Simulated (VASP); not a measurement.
Wanted: the native input for a VASP 6.6.1 run.

```yaml
Task: relaxation of cell and atoms
Functional: LDA
Potentials_or_basis: VASP PAW LDA potentials, release 64 (W_sv, Se)
Cutoff: 500 eV
k_mesh: 12 × 12 × 1
Occupations: fermi-dirac, width 0.02 eV
Spin: no spin polarisation
Dipole_correction: yes
Further_INCAR_settings: ALGO = Normal; EDIFF = 1e-07; NELMDL = -8; IBRION = 2; EDIFFG = -0.005; NSW = 80; ISIF = 3
```

The structure of WSe2 lies in POSCAR:

```
WSe2
1.0
    3.2905584368      0.0000000000      0.0000000000
   -1.6452792184      2.8497071989      0.0000000000
    0.0000000000      0.0000000000     30.7219297216
W Se
1 2
Direct
    0.0000000000      0.0000000000      0.2929503479
    0.3333333333      0.6666666667      0.3490340136
    0.6666666667      0.3333333333      0.2368666822
```

These files were run (other wordings do the same):

INCAR

```
PREC = Accurate
ENCUT = 500
EDIFF = 1E-7
ISMEAR = -1
SIGMA = 0.02
LREAL = F
LASPH = T
NELM = 120
ALGO = Normal
ISIF = 3
LWAVE = F
LCHARG = F
LDIPOL = T
IDIPOL = 3
DIPOL = 0.5 0.5 0.293
GGA = CA
IBRION = 2
NSW = 80
EDIFFG = -0.005
GGA_COMPAT = F
NELMIN = 4
NELMDL = -8
LATTICE_CONSTRAINTS = .TRUE. .TRUE. .FALSE.
```

KPOINTS

```
regular mesh
0
Gamma
  12 12 1
```

Potentials or basis: VASP PAW LDA potentials, release 64 (W_sv, Se).

Launch:

```bash
$ cat potpaw_LDA.64/W_sv/POTCAR potpaw_LDA.64/Se/POTCAR > POTCAR
$ mpirun -np 1 vasp_std > vasp.out
```

It gave:

- Relaxed cell: a = 3.202 Å, b = 3.202 Å, c = 30.722 Å, α = 90.00°, β = 90.00°, γ = 120.00°
- Space group after relaxing (to 0.1 Å): P-3m1 (No. 164)
- Energy gained by relaxing: 23.2 meV/atom
- Ionic steps: 9
- Band gap on the k mesh: zero (bands 13 and 14 overlap by 0.33 eV)

Caveat: the relaxation moved the vacuum too, so the length across it says nothing of the material; spin-orbit coupling is left out, which moves the levels of the heavy elements.

Run time: 5.4 min on 1 thread of Intel(R) Xeon(R) 6975P-C (Granite Rapids), on a shared host, peak memory 0.35 GiB.
